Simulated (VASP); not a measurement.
# Hg2O in VASP: a series of runs

Hg2O is run at these levels: PBE; tasks: relaxation of cell and atoms, single point.

Everything below comes from runs of VASP 6.6.1. Logs are shortened: lines on timing, memory, paths and dates and some standing lists are left out, and cuts for length are marked.

### 1 The cell of the first run

Symmetry: Pmmm, No. 47, orthorhombic system. Conventional cell: a = 3.015 Å, b = 4.938 Å, c = 4.964 Å, α = 90.00°, β = 90.00°, γ = 90.00°. Within 3.3 Å of Hg (site symmetry m2m) lie 4 Hg at 2.22 to 3.02 Å and 4 O at 3.21 Å. Within 4.0 Å of O (site symmetry mmm) lie 2 O at 3.02 Å and 8 Hg at 3.21 Å.

The cell was generated, and may not be a known phase.

### 2 Relaxation of cell and atoms, PBE

INCAR

```
PREC = Accurate
ENCUT = 600
EDIFF = 1E-7
ISMEAR = 0
SIGMA = 0.15
LREAL = False
LASPH = True
NELM = 120
ALGO = Normal
ISIF = 3
LWAVE = False
LCHARG = False
GGA = PE
IBRION = 2
NSW = 36
EDIFFG = -0.08
GGA_COMPAT = False
NELMIN = 4
```

KPOINTS

```
regular mesh
0
Gamma
  5 3 3
```

POSCAR

```
Hg2O
1.0
    3.0150573400      0.0000000000      0.0000000000
    0.0000000000      4.9382131200      0.0000000000
    0.0000000000      0.0000000000      4.9637764500
Hg O
2 1
Direct
    0.0000000000      0.7245451700      0.5000000000
    0.0000000000      0.2754548300      0.5000000000
    0.5000000000      0.0000000000      0.0000000000
```

Potentials or basis: VASP PAW PBE potentials, release 64 (Hg, O).

Started as:

```console
$ cat potpaw_PBE.64/Hg/POTCAR potpaw_PBE.64/O/POTCAR > POTCAR
$ mpirun -np 1 vasp_std > vasp.out
```

OUTCAR:

```text
PREC = Accurate
   ENCUT = 600
   EDIFF = 1E-7
   ISMEAR = 0
   LREAL = False
   LASPH = True
   NELM = 120
   ISIF = 3
   GGA = PE
   IBRION = 2
   NSW = 36
   EDIFFG = -0.08
   NELMIN = 4

 ion  position               nearest neighbor table
   1  0.000  0.725  0.500-   2 2.22   2 2.72   2 3.74   2 3.74
   2  0.000  0.275  0.500-   1 2.22   1 2.72   1 3.74   1 3.74
   3  0.500  0.000  0.000-

  LATTYP: Found a simple orthorhombic cell.
 ALAT       =     3.0150573400
 B/A-ratio  =     1.6378504828
 C/A-ratio  =     1.6463290380

  Lattice vectors:

 A1 = (   3.0150573400,   0.0000000000,   0.0000000000)
 A2 = (   0.0000000000,   4.9382131200,   0.0000000000)
 A3 = (   0.0000000000,   0.0000000000,   4.9637764500)

Analysis of symmetry for initial positions (statically):
=====================================================================
 Subroutine PRICEL returns:
 Original cell was already a primitive cell.

 Routine SETGRP: Setting up the symmetry group for a
 simple orthorhombic supercell.

 Subroutine GETGRP returns: Found  8 space group operations
 (whereof  8 operations were pure point group operations)
 out of a pool of  8 trial point group operations.

The static configuration has the point symmetry D_2h.

Analysis of symmetry for dynamics (positions and initial velocities):
=====================================================================
 Subroutine PRICEL returns:
 Original cell was already a primitive cell.

 Routine SETGRP: Setting up the symmetry group for a
 simple orthorhombic supercell.

 Subroutine GETGRP returns: Found  8 space group operations
 (whereof  8 operations were pure point group operations)
 out of a pool of  8 trial point group operations.

The dynamic configuration has the point symmetry D_2h.

 Subroutine INISYM returns: Found  8 space group operations
 (whereof  8 operations are pure point group operations),
 and found     1 'primitive' translations

----------------------------------------------------------------------------------------

                                     Primitive cell

  volume of cell :      73.9056

  direct lattice vectors                    reciprocal lattice vectors
     3.015057340  0.000000000  0.000000000     0.331668651  0.000000000  0.000000000
     0.000000000  4.938213120  0.000000000     0.000000000  0.202502398  0.000000000
     0.000000000  0.000000000  4.963776450     0.000000000  0.000000000  0.201459516

  length of vectors
     3.015057340  4.938213120  4.963776450     0.331668651  0.202502398  0.201459516

  position of ions in fractional coordinates (direct lattice)
     0.000000000  0.724545170  0.500000000
     0.000000000  0.275454830  0.500000000
     0.500000000  0.000000000  0.000000000

  ion indices of the primitive-cell ions
   primitive index   ion index
                 1           1
                 2           2
                 3           3

----------------------------------------------------------------------------------------

 KPOINTS: regular mesh

Automatic generation of k-mesh.
 Grid dimensions read from file:
 generate k-points for:    5    3    3

 Generating k-lattice:

  Cartesian coordinates                     Fractional coordinates (reciprocal lattice)
     0.066333730  0.000000000  0.000000000     0.200000000  0.000000000  0.000000000
     0.000000000  0.067500799  0.000000000     0.000000000  0.333333333  0.000000000
     0.000000000  0.000000000  0.067153172     0.000000000  0.000000000  0.333333333

  Length of vectors
     0.066333730  0.067500799  0.067153172

  Shift w.r.t. Gamma in fractional coordinates (k-lattice)
     0.000000000  0.000000000  0.000000000

 Subroutine IBZKPT returns following result:
 ===========================================

 Found     12 irreducible k-points:

 Following reciprocal coordinates:
            Coordinates               Weight
  0.000000  0.000000  0.000000      1.000000
  0.200000  0.000000  0.000000      2.000000
  0.400000  0.000000  0.000000      2.000000
  0.000000  0.333333  0.000000      2.000000
  0.200000  0.333333  0.000000      4.000000
  0.400000  0.333333  0.000000      4.000000
  0.000000  0.000000  0.333333      2.000000
  0.200000  0.000000  0.333333      4.000000
  0.400000  0.000000  0.333333      4.000000
  0.000000  0.333333  0.333333      4.000000
  0.200000  0.333333  0.333333      8.000000
  0.400000  0.333333  0.333333      8.000000
   k-points           NKPTS =     12   k-points in BZ     NKDIM =     12   number of bands    NBANDS=     19
   number of dos      NEDOS =    301   number of ions     NIONS =      3
   total plane-waves  NPLWV =  38400
   dimension x,y,z NGX =    24 NGY =   40 NGZ =   40
   dimension x,y,z NGXF=    48 NGYF=   80 NGZF=   80
   ions per type =               2   1
   NGX,Y,Z   is equivalent  to a cutoff of  13.23, 13.47, 13.40 a.u.
   NGXF,Y,Z  is equivalent  to a cutoff of  26.47, 26.93, 26.79 a.u.
 SYSTEM =  unknown system
   PREC   = accura    normal or accurate (medium, high low for compatibility)
   ISTART =      0    job   : 0-new  1-cont  2-samecut
   ICHARG =      2    charge: 1-file 2-atom 10-const
   ISPIN  =      1    spin polarized calculation?
   LNONCOLLINEAR =      F non collinear calculations
   LSORBIT =      F    spin-orbit coupling
   LASPH  =      T    aspherical Exc in radial PAW
   ENCUT  =  600.0 eV  44.10 Ry    6.64 a.u.   6.02  9.86  9.91*2*pi/ulx,y,z
   NELM   =    120;   NELMIN=  4; NELMDL= -5     # of ELM steps
   EDIFF  = 0.1E-06   stopping-criterion for ELM
   LREAL  =      F    real-space projection
   EDIFFG = -.8E-01   stopping-criterion for IOM
   NSW    =     36    number of steps for IOM
   IBRION =      2    ionic relax: 0-MD 1-quasi-New 2-CG
   NFREE  =      1    steps in history (QN), initial steepest desc. (CG)
   ISIF   =      3    stress and relaxation
   ISYM   =      2    0-nonsym 1-usesym 2-fastsym
   POTIM  = 0.5000    time-step for ionic-motion
   TEBEG  =    0.0;   TEEND  =   0.0 temperature during run
   PSTRESS=    0.0 pullay stress
   NELECT =      30.0000    total number of electrons
   NUPDOWN=      -1.0000    fix difference up-down
   EMIN   =  10.00;   EMAX   =-10.00  energy-range for DOS
   EFERMI =   0.00;   METHOD = LEGACY
   ISMEAR =     0;   SIGMA  =   0.15  broadening in eV -4-tet -1-fermi 0-gaus
   EFERMI_NEDOS =   21; number of points for ismear=-14 and -15
   IALGO  =     38    algorithm
   IMIX   =      4    mixing-type and parameters
     AMIX     =   0.40;   BMIX     =  1.00
     AMIX_MAG =   1.60;   BMIX_MAG =  1.00
  volume/ion in A,a.u.               =      24.64       166.25
  Fermi-wavevector in a.u.,A,eV,Ry     =   1.212149  2.290630 19.991114  1.469305
  Thomas-Fermi vector in A             =   2.347642
   LORBIT       =      0    0 simple, 1 ext, 2 COOP (PROOUT), +10 PAW based schemes
   GGA     = PE    functional components
   LHFCALC =     F    Hartree Fock is set to
   AEXX    =    0.0000 exact exchange contribution
   IVDW    =     0    specifies the selected vdW correction
   LEPSILON=     F    determine dielectric tensor
   LRPA    =     F    only Hartree local field effects (RPA)
 conjugate gradient relaxation of ions
 non-spin polarized calculation
 Gauss-broadening in eV      SIGMA  =   0.15
  energy-cutoff  :      600.00
  volume of cell :       73.91
 maximum number of plane-waves:      2477
   NGX = 13   NGY = 19   NGZ = 19

--------------------------------------- Ionic step        1  -------------------------------------------

 number of electron      29.9999994 magnetization

 Free energy of the ion-electron system (eV)
  ---------------------------------------------------
  ext. energy  EPLUGINS =         0.00000000
  ---------------------------------------------------
  free energy    TOTEN  =        -1.46022663 eV

  energy without entropy =       -1.43470944  energy(sigma->0) =       -1.44746803

------------------------ aborting loop because EDIFF is reached ----------------------------------------

  FORCE on cell =-STRESS in cart. coord.  units (eV):
  Direction    XX          YY          ZZ          XY          YZ          ZX
  --------------------------------------------------------------------------------------
  -------------------------------------------------------------------------------------
  Total       -0.1676426     22.9979055     -5.5664630      0.0000000      0.0000000      0.0000000
  in kB       -3.6342706    498.5643821   -120.6736055      0.0000000      0.0000000      0.0000000
  external PRESSURE =     124.7521687 kB  Pullay stress =       0.0000000 kB
[... 92 lines left out ...]
  FREE ENERGIE OF THE ION-ELECTRON SYSTEM (eV)
  ---------------------------------------------------
  free  energy   TOTEN  =        -2.4806509363 eV

  energy  without entropy=       -2.4165883292  energy(sigma->0) =       -2.44861963

 E-fermi :  -0.1178     XC(G=0):  -8.8111

 val. band max:       -0.1563220948   @ k =   0.2000   0.3333   0.0000
 cond. band min:      -0.0536925816   @ k =   0.0000   0.0000   0.0000
 fundamental gap:      0.1026295131
 Fermi energy:        -0.1178179312

 k-point     1 :       0.0000    0.0000    0.0000
  band No.  band energies     occupation
      1     -16.8372      2.00000
      2      -8.4321      2.00000
      3      -8.3831      2.00000
      4      -6.8408      2.00000
      5      -6.5278      2.00000
      6      -6.2063      2.00000
[... 11 lines left out ...]
     18       7.1309      0.00000
     19       7.3514      0.00000
[... 225 lines left out ...]
      3      -6.8455      2.00000
      4      -6.6605      2.00000
      5      -6.5308      2.00000
      6      -6.4492      2.00000
[... 11 lines left out ...]
     18       5.8624      0.00000
     19       6.6511      0.00000

 E-fermi :   0.2922     XC(G=0):  -9.1999

 val. band max:        0.2914864577   @ k =   0.0000   0.0000   0.3333
 cond. band min:       0.2940113360   @ k =   0.0000   0.3333   0.3333
 fundamental gap:      0.0025248783
 Fermi energy:         0.2921849010

 k-point     1 :       0.0000    0.0000    0.0000
  band No.  band energies     occupation
      1     -16.5852      2.00000
      2      -7.8123      2.00000
      3      -7.8068      2.00000
      4      -6.4991      2.00000
      5      -6.1668      2.00000
      6      -6.0409      2.00000
[... 11 lines left out ...]
     18       8.4940      0.00000
     19       8.6332      0.00000
[... 225 lines left out ...]
      3      -6.4954      2.00000
      4      -6.2398      2.00000
      5      -6.1251      2.00000
      6      -6.0671      2.00000
[... 11 lines left out ...]
     18       5.9277      0.00000
     19       6.9361      0.00000

[... ionic steps 4 to 16 ...]

--------------------------------------- Ionic step       17  -------------------------------------------

 number of electron      30.0000009 magnetization

------------------------ aborting loop because EDIFF is reached ----------------------------------------

  FORCE on cell =-STRESS in cart. coord.  units (eV):
  Direction    XX          YY          ZZ          XY          YZ          ZX
  --------------------------------------------------------------------------------------
  -------------------------------------------------------------------------------------
  Total       -0.1050591      0.7120119      1.0746202      0.0000000      0.0000000      0.0000000
  in kB       -3.1153026     21.1131897     31.8655622      0.0000000      0.0000000      0.0000000
  external PRESSURE =      16.6211498 kB  Pullay stress =       0.0000000 kB
[... 59 lines left out ...]
  energy  without entropy=       -5.1186931594  energy(sigma->0) =       -5.12434165

--------------------------------------- Ionic step       19  -------------------------------------------

 number of electron      30.0000005 magnetization

 Free energy of the ion-electron system (eV)
  ---------------------------------------------------
  ext. energy  EPLUGINS =         0.00000000
  ---------------------------------------------------
  free energy    TOTEN  =        -5.14469234 eV

  energy without entropy =       -5.13358269  energy(sigma->0) =       -5.13913751

 E-fermi :   2.0365     XC(G=0): -10.8875

 val. band max:        1.6075278599   @ k =   0.4000   0.3333   0.3333
 cond. band min:       2.0716133134   @ k =   0.4000   0.0000   0.3333
 fundamental gap:      0.4640854535
 Fermi energy:         2.0364922407

 k-point     1 :       0.0000    0.0000    0.0000
  band No.  band energies     occupation
      1     -14.9396      2.00000
      2      -5.8142      2.00000
      3      -5.1973      2.00000
      4      -5.1099      2.00000
      5      -4.8264      2.00000
      6      -4.5099      2.00000
[... 11 lines left out ...]
     18      12.5691      0.00000
     19      16.2099      0.00000
[... 270 lines left out ...]
  FREE ENERGIE OF THE ION-ELECTRON SYSTEM (eV)
  ---------------------------------------------------
  free  energy   TOTEN  =        -5.1446923401 eV

  energy  without entropy=       -5.1335826859  energy(sigma->0) =       -5.13913751

 reached required accuracy - stopping structural energy minimisation
```

Wall time 7.2 min (1 thread of Intel Xeon 8481C, shared host); peak memory 0.21 GiB.

What came out:

- Free energy: -5.1447 eV
- Relaxed volume: 18.35 Å³/atom
- Relaxed cell: a = 3.177 Å, b = 5.671 Å, c = 3.056 Å, α = 90.00°, β = 90.00°, γ = 90.00°
- Space group after relaxing (to 0.1 Å): Pmmm (No. 47)
- Energy gained by relaxing: 1228.2 meV/atom
- Ionic steps: 19
- Pressure after relaxing: 0.1 GPa
- Largest force after relaxing: 0.072 eV/Å
- Band gap on the k mesh: zero (bands 15 and 16 overlap by 0.70 eV)

Forces in eV/Å, atoms in the order of the input:
```
Hg   0.000 -0.072  0.000
Hg   0.000  0.072  0.000
O    0.000  0.000  0.000
```

Stress tensor (GPa, compression positive):
```
-0.20  0.00  0.00
 0.00  0.03  0.00
 0.00  0.00  0.39
```

Step by step:
```
step  energy change (eV)  largest force (eV/Å)  pressure (GPa)  volume (Å³)
   1              0.0000                9.8729           12.48        73.91
   2             -0.9827                4.0130            0.94        91.93
   3             -1.0204                3.8464            0.74        91.46
   4             -1.5246                0.3196           -8.15        96.08
   5             -1.6505                0.2044           -6.30        94.62
   6             -2.1240                0.4123           -3.20        80.95
   7             -2.1776                0.5521           -0.71        76.44
   8             -2.4143                0.6123           -0.50        71.75
   9             -2.8693                1.6963            5.92        57.63
  10             -3.0248                1.2563            3.21        57.61
  11             -3.1672                0.8551            0.44        57.42
  12             -3.0056                0.2307            3.48        56.42
  13             -3.1820                0.6045            0.03        57.21
  14             -3.3808                0.4109           -1.73        57.19
  15             -3.5147                0.3496           -1.91        57.00
  16             -3.6130                0.2736           -0.90        55.70
  17             -3.6694                0.0132            1.66        54.03
  18             -3.6698                0.0257            2.04        53.82
  19             -3.6845                0.0717            0.08        55.06
```

Final structure:
```xyz
3
Lattice="3.1770 0.0000 0.0000 0.0000 5.6711 0.0000 0.0000 0.0000 3.0558" Properties=species:S:1:pos:R:3 pbc="T T T"
Hg    0.0000    4.1969    1.5279
Hg    0.0000    1.4742    1.5279
O     1.5885    0.0000    0.0000
```

Caveat: the k points lie up to 0.69 Å⁻¹ apart in the final cell, too coarse for converged energies and pressures of a metal; the volume moved by over 15 % at a fixed basis, so the end points are rough; semilocal functionals underestimate gaps, and a narrow one can read as zero; spin-orbit coupling is left out, which moves the levels of the heavy elements; the relaxation stopped at a loose force limit of 0.08 eV/Å, so its end isn't a converged minimum.

### 3 Single point, PBE

INCAR

```
SYSTEM = Hg2O
  PREC = Accurate
  ENCUT = 600
  EDIFF = 1E-6
  ISMEAR = 0
  SIGMA = 0.15
  LREAL = .False.
  LASPH = .True.
  NELM = 120
  ALGO = Normal
  ISIF = 2
  LWAVE = .False.
  LCHARG = .False.
  GGA = PE
  NBANDS = 39
  GGA_COMPAT = .False.
```

KPOINTS

```
Automatic mesh
0
Gamma
  2 2 3
  0 0 0
```

POSCAR

```
Hg2O
1.0
    5.9070802366      0.0000000000      0.0000000000
    0.0000000000      7.9266864797      0.0000000000
    0.0000000000      0.0000000000      3.1122934471
Hg O
4 2
Direct
    0.7673611025      0.5000000000      0.5115609805
    0.2326388975      0.5000000000      0.5115609805
    0.0000000000      0.1728034783      0.5001100915
    0.0000000000      0.8271965217      0.5001100915
    0.5000000000      0.3124197489      0.5195673579
    0.5000000000      0.6875802511      0.5195673579
```

Potentials or basis: VASP PAW PBE potentials, release 64 (Hg, O).

Started as:

```console
$ cat potpaw_PBE.64/Hg/POTCAR potpaw_PBE.64/O/POTCAR > POTCAR
$ mpirun -np 1 vasp_std > vasp.out
```

Wall time 42 s (1 thread of Intel Xeon 8481C, shared host); peak memory 0.29 GiB.

It converged, with:

```
Free energy            : -9.3590 eV
Pressure               : 0.8 GPa
Largest force          : 0.235 eV/Å
Band gap on the k mesh : zero (bands 30 and 31 overlap by 0.22 eV)
```

Forces on the atoms (eV/Å):
```
Hg   0.170  0.000 -0.005
Hg  -0.170  0.000 -0.005
Hg   0.000 -0.024  0.005
Hg   0.000  0.024  0.005
O    0.000 -0.235  0.001
O    0.000  0.235  0.001
```

Stress tensor (GPa, compression positive):
```
1.11 0.00 0.00
0.00 1.16 0.00
0.00 0.00 0.05
```

Levels at points of the mesh, in eV from the Fermi level:
```tsv
k point	band 26	band 27	band 28	band 29	band 30	band 31	band 32	band 33	band 34	band 35
(0.00, 0.00, 0.00)	-2.74	-1.95	-1.44	-0.42	-0.19	0.02	2.44	3.55	4.76	5.19
(0.50, 0.00, 0.00)	-3.62	-0.98	-0.31	-0.12	0.03	0.24	0.57	3.51	4.19	5.25
(0.00, 0.50, 0.00)	-2.71	-1.66	-0.89	-0.19	0.02	0.73	1.59	2.57	3.36	5.34
(0.50, 0.50, 0.00)	-1.76	-1.64	-0.42	-0.12	0.03	0.59	1.20	1.93	2.56	6.49
```

Caveat: the k points lie up to 0.67 Å⁻¹ apart; semilocal functionals underestimate gaps, and a narrow one can read as zero; spin-orbit coupling is left out, which moves the levels of the heavy elements.

The gap in the log of VASP goes by the Fermi energy; the results here count the filled bands.